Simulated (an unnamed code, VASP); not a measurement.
One calculation of Bi2Te, two programs

```
CELL_PARAMETERS angstrom
-4.00791 4.00791 3.17432
4.00791 -4.00791 3.17432
4.00791 4.00791 -3.17432
ATOMIC_POSITIONS crystal
Bi 0.37500 0.70247 0.82747
Bi 0.87500 0.54753 0.17253
Bi 0.29753 0.12500 0.67253
Bi 0.45247 0.62500 0.32747
Te 0.00000 0.00000 0.00000
Te 0.75000 0.25000 0.50000
```

Alike in both runs: task single point; functional PBE; k mesh 8 × 8 × 8; occupations gaussian, width 0.1 eV; no spin polarisation.

|  | VASP | unnamed code |
| --- | --- | --- |
| version | VASP 6.6.1 | unnamed code |
| potentials or method | VASP PAW PBE potentials, release 64 (Bi_d, Te) | scalar-relativistic, plane waves, PAW |
| plane-wave cutoff (eV) | 500 | 420 |
| valence electrons in the cell | 72 | 92 |

```csv
,VASP,unnamed code,unnamed code less VASP
gap on the k mesh at the Fermi level (eV),none,none,-
pressure (GPa),-0.2,-0.2,+0.04
"traceless stress, the component that is largest in VASP (GPa)",-0.33,-0.33,-0.001
rms of the force components (eV/Å),0.075,0.075,+0.0002
```

Atom by atom the forces differ by 0.000 eV/Å (rms over components). A gap of «none» marks a metal or a gap that the smearing closes. The functional is the same, so the differences come from potentials, cutoffs and numerics. VASP's potentials hold 72 valence electrons a cell and the unnamed code's 92, so a difference there can come from the potentials and not from the codes.

Spin-orbit coupling is off throughout.

Time and hardware:

|  | VASP | unnamed code |
| --- | --- | --- |
| wall time | not given | 93 s |
| run on | 1 core | 1 thread |
| processor | AMD EPYC (Zen 5) | Intel Xeon Platinum 8259CL (Skylake/Cascade Lake) |
| launch command | `mpirun -np 1 vasp_std > vasp.out` | `dft run input.yaml --threads 1 --pin off --max-ram 2560MiB --backend cpu --events-out ev --progress --plain --runs-dir out` |

Each time is that of a single run on a host shared with other jobs, which can slow it. A time includes anything else that the run computed. The unnamed code was a development build.
